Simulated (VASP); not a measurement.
# Mg in VASP: single point with PBE

Aim: the single point of Mg with PBE.

Program: VASP 6.6.1. These are calculated values, not measurements. Logs are shortened: lines on timing, memory, paths and dates and some standing lists are left out, and cuts for length are marked.

## (1) The cell of the first run

The cell holds a slab with vacuum, 8 atoms: a = 3.090 Å, b = 5.887 Å, c = 31.981 Å, α = 90.00°, β = 90.00°, γ = 90.00°.

## (2) Single point, PBE

The input, INCAR:

```
ALGO     = Normal         # electronic algorithm
DIPOL    = 0.5 0.5 0.689
EDIFF    = 1E-6           # SCF threshold, eV
ENCUT    = 520            # plane-wave cutoff, eV
GGA      = PE             # functional
GGA_COMPAT= F            
IDIPOL   = 3            
ISIF     = 2              # what is computed and relaxed
ISMEAR   = 1              # smearing method
LASPH    = T              # aspherical terms in the spheres
LCHARG   = F              # write CHGCAR
LDIPOL   = T            
LREAL    = F              # projectors in reciprocal space
LWAVE    = F              # write WAVECAR
NBANDS   = 18             # bands
NELM     = 120            # most SCF steps
NELMDL   = -8           
PREC     = Accurate       # precision mode
SIGMA    = 0.1            # smearing width, eV
```

The input, KPOINTS:

```
k-points
0
Gamma
  12 6 1
```

The input, POSCAR:

```
Mg
1.0
    3.0902090994      0.0000000000      0.0000000000
    0.0000000000      5.8865950384      0.0000000000
    0.0000000000      0.0000000000     31.9812074018
Mg
8
Direct
    0.0000000000      0.9790353621      0.5653457328
    0.5000000000      0.4683719003      0.5645904778
    0.0000000000      0.6600380833      0.6474516146
    0.5000000000      0.1570010258      0.6499078814
    0.0000000000      0.9711053314      0.7296013567
    0.5000000000      0.4733311999      0.7299650452
    0.0000000000      0.6534839033      0.8123383958
    0.5000000000      0.1509479430      0.8119154806
```

Potentials or basis: VASP PAW PBE potentials, release 64 (Mg).

On the command line:

```bash
> cat potpaw_PBE.64/Mg/POTCAR > POTCAR
> mpirun -np 1 vasp_std > vasp.out
```

OUTCAR:

```text
EDIFF = 1E-6
   ENCUT = 520
   GGA = PE
   ISIF = 2
   ISMEAR = 1
   LASPH = T
   LREAL = F
   NELM = 120
   NELMDL = -8
   PREC = Accurate

 ion  position               nearest neighbor table
   1  0.000  0.979  0.565-   3 3.23   2 3.27   2 3.27   4 3.29   4 3.29   2 3.38   2 3.38
   2  0.500  0.468  0.565-   3 3.27   3 3.27   1 3.27   1 3.27   4 3.29   1 3.38   1 3.38
   3  0.000  0.660  0.647-   5 3.20   1 3.23   6 3.25   6 3.25   2 3.27   2 3.27   4 3.31   4 3.31
                             4 3.34   4 3.34
   4  0.500  0.157  0.650-   6 3.17   5 3.18   5 3.18   1 3.29   1 3.29   2 3.29   3 3.31   3 3.31
                             3 3.34   3 3.34
   5  0.000  0.971  0.730-   4 3.18   4 3.18   3 3.20   8 3.23   8 3.23   7 3.24   6 3.31   6 3.31
                             6 3.34   6 3.34
   6  0.500  0.473  0.730-   4 3.17   7 3.23   7 3.23   8 3.24   3 3.25   3 3.25   5 3.31   5 3.31
                             5 3.34   5 3.34
   7  0.000  0.653  0.812-   6 3.23   6 3.23   5 3.24   8 3.31   8 3.31   8 3.34   8 3.34
   8  0.500  0.151  0.812-   5 3.23   5 3.23   6 3.24   7 3.31   7 3.31   7 3.34   7 3.34

  LATTYP: Found a simple orthorhombic cell.
 ALAT       =     3.0902090994
 B/A-ratio  =     1.9049180327
 C/A-ratio  =    10.3492049803

  Lattice vectors:

 A1 = (   3.0902090994,   0.0000000000,   0.0000000000)
 A2 = (   0.0000000000,   5.8865950384,   0.0000000000)
 A3 = (   0.0000000000,   0.0000000000,  31.9812074018)

Analysis of symmetry for initial positions (statically):
=====================================================================
 Subroutine PRICEL returns:
 Original cell was already a primitive cell.

 Routine SETGRP: Setting up the symmetry group for a
 simple orthorhombic supercell.

 Subroutine GETGRP returns: Found  2 space group operations
 (whereof  2 operations were pure point group operations)
 out of a pool of  8 trial point group operations.

The static configuration has the point symmetry C_1h.

Analysis of symmetry for dynamics (positions and initial velocities):
=====================================================================
 Subroutine PRICEL returns:
 Original cell was already a primitive cell.

 Routine SETGRP: Setting up the symmetry group for a
 simple orthorhombic supercell.

 Subroutine GETGRP returns: Found  2 space group operations
 (whereof  2 operations were pure point group operations)
 out of a pool of  8 trial point group operations.

The dynamic configuration has the point symmetry C_1h.

[... 125 lines left out ...]
   ISMEAR =     1;   SIGMA  =   0.10  broadening in eV -4-tet -1-fermi 0-gaus
   EFERMI_NEDOS =   21; number of points for ismear=-14 and -15
   IALGO  =     38    algorithm
   IMIX   =      4    mixing-type and parameters
     AMIX     =   0.40;   BMIX     =  1.00
     AMIX_MAG =   1.60;   BMIX_MAG =  1.00
  volume/ion in A,a.u.               =      72.72       490.74
  Fermi-wavevector in a.u.,A,eV,Ry     =   0.494158  0.933823  3.322436  0.244192
  Thomas-Fermi vector in A             =   1.498949
   LORBIT       =      0    0 simple, 1 ext, 2 COOP (PROOUT), +10 PAW based schemes
   GGA     = PE    functional components
   LHFCALC =     F    Hartree Fock is set to
   AEXX    =    0.0000 exact exchange contribution
   IVDW    =     0    specifies the selected vdW correction
   LEPSILON=     F    determine dielectric tensor
   LRPA    =     F    only Hartree local field effects (RPA)
 non-spin polarized calculation
 Methfessel and Paxton  Order N= 1 SIGMA  =   0.10
  energy-cutoff  :      520.00
  volume of cell :      581.76
 maximum number of plane-waves:     15756
 NGX is ok and might be reduce to    24

 dipolmoment           0.000000      0.000000     -0.001359 electrons x Angstroem

 number of electron      16.0000000 magnetization

 dipolmoment           0.000000      0.000000      0.000625 electrons x Angstroem

 Free energy of the ion-electron system (eV)
  ---------------------------------------------------
  ext. energy  EPLUGINS =         0.00000000
  ---------------------------------------------------
  free energy    TOTEN  =       -10.59844909 eV

  energy without entropy =      -10.59767757  energy(sigma->0) =      -10.59819192

 E-fermi :  -1.6603     XC(G=0):  -3.2980

 val. band max:       -1.7225324635   @ k =   0.4167   0.1667   0.0000
 cond. band min:      -1.6523154331   @ k =   0.0000   0.5000   0.0000
 fundamental gap:      0.0702170304
 Fermi energy:        -1.6602685926

 k-point     1 :       0.0000    0.0000    0.0000
  band No.  band energies     occupation
      1      -8.1907      2.00000
      2      -7.3669      2.00000
      3      -6.1449      2.00000
      4      -4.4102      2.00000
      5      -4.0142      2.00000
      6      -3.8627      2.00000
[... 481 lines left out ...]
      5      -4.6785      2.00000
      6      -4.6239      2.00000
[... 10 lines left out ...]
     17       2.6435      0.00000
     18       2.6519      0.00000

 [... further k-points ...]

------------------------ aborting loop because EDIFF is reached ----------------------------------------

 vacuum level on the upper side and lower side of the slab       (xc-potential included)        -0.011        -0.017

  FORCE on cell =-STRESS in cart. coord.  units (eV):
  Direction    XX          YY          ZZ          XY          YZ          ZX
  --------------------------------------------------------------------------------------
  -------------------------------------------------------------------------------------
  Total       -0.7706595     -6.2684667      0.0041140      0.0000000     -0.0594373      0.0000000
  in kB       -2.1223951    -17.2633478      0.0113300      0.0000000     -0.1636902      0.0000000
  external PRESSURE =      -6.4581377 kB  Pullay stress =       0.0000000 kB

 VOLUME and BASIS-vectors are now :
 -----------------------------------------------------------------------------
  energy-cutoff  :      520.00
  volume of cell :      581.76
      direct lattice vectors                 reciprocal lattice vectors
     3.090209099  0.000000000  0.000000000     0.323602697  0.000000000  0.000000000
     0.000000000  5.886595038  0.000000000     0.000000000  0.169877492  0.000000000
     0.000000000  0.000000000 31.981207402     0.000000000  0.000000000  0.031268363

 POSITION                                       TOTAL-FORCE (eV/Angst)
 -----------------------------------------------------------------------------------
      0.00000      5.76318     18.08044         0.000000     -0.043712      0.032466
      1.54510      2.75712     18.05629         0.000000      0.071395      0.050482
      0.00000      3.88538     20.70628         0.000000     -0.053582     -0.007250
      1.54510      0.92420     20.78484         0.000000      0.016434     -0.146719
      0.00000      5.71650     23.33353         0.000000      0.001186      0.050611
      1.54510      2.78631     23.34516         0.000000      0.011983     -0.000556
      0.00000      3.84680     25.97956         0.000000     -0.017696      0.003560
      1.54510      0.88857     25.96604         0.000000      0.013991      0.017406
 -----------------------------------------------------------------------------------
    total drift:                                0.000000     -0.000001      0.000008

  FREE ENERGIE OF THE ION-ELECTRON SYSTEM (eV)
  ---------------------------------------------------
  free  energy   TOTEN  =       -10.5984490918 eV

  energy  without entropy=      -10.5976775687  energy(sigma->0) =      -10.59819192

 vacuum level on the upper side and lower side of the slab         2.074         2.068
```

stdout:

```text
POSCAR found type information on POSCAR Mg
 POSCAR found :  1 types and       8 ions
 scaLAPACK will be used
 LDA part: xc-table for (Slater+PW92), standard interpolation
 POSCAR, INCAR and KPOINTS ok, starting setup
 FFT: planning ... GRIDC
 FFT: planning ... GRID_SOFT
 FFT: planning ... GRID
 WAVECAR not read
 entering main loop
```

Wall time 10 min (1 thread of Intel Xeon (Emerald Rapids), shared host); peak memory 0.68 GiB.

What came out:

| Item | Value |
| --- | --- |
| Free energy | -10.5984 eV |
| Largest force | 0.148 eV/Å |
| Band gap on the k mesh | zero (bands 8 and 9 overlap by 1.67 eV) |

Forces on the atoms (eV/Å):
```
Mg   0.000 -0.044  0.032
Mg   0.000  0.071  0.050
Mg   0.000 -0.054 -0.007
Mg   0.000  0.016 -0.147
Mg   0.000  0.001  0.051
Mg   0.000  0.012 -0.001
Mg   0.000 -0.018  0.004
Mg   0.000  0.014  0.017
```

Levels at points of the mesh, in eV from the Fermi level:
| k point | band 4 | band 5 | band 6 | band 7 | band 8 | band 9 | band 10 | band 11 | band 12 | band 13 |
| --- | --- | --- | --- | --- | --- | --- | --- | --- | --- | --- |
| (0.00, 0.00, 0.00) | -2.75 | -2.35 | -2.20 | -1.54 | -1.43 | -0.99 | -0.25 | -0.22 | 1.17 | 1.44 |
| (0.50, 0.00, 0.00) | -1.87 | -0.71 | -0.71 | 0.68 | 0.68 | 1.50 | 1.51 | 1.83 | 1.84 | 2.24 |
| (0.00, 0.50, 0.00) | -4.62 | -3.44 | -3.39 | -1.70 | -1.67 | 0.01 | 0.04 | 2.10 | 2.11 | 3.03 |
| (0.50, 0.50, 0.00) | -1.59 | -0.94 | -0.94 | -0.83 | -0.82 | 0.35 | 0.39 | 0.56 | 0.57 | 1.96 |

The gap in the log of VASP goes by the Fermi energy; the results here count the filled bands.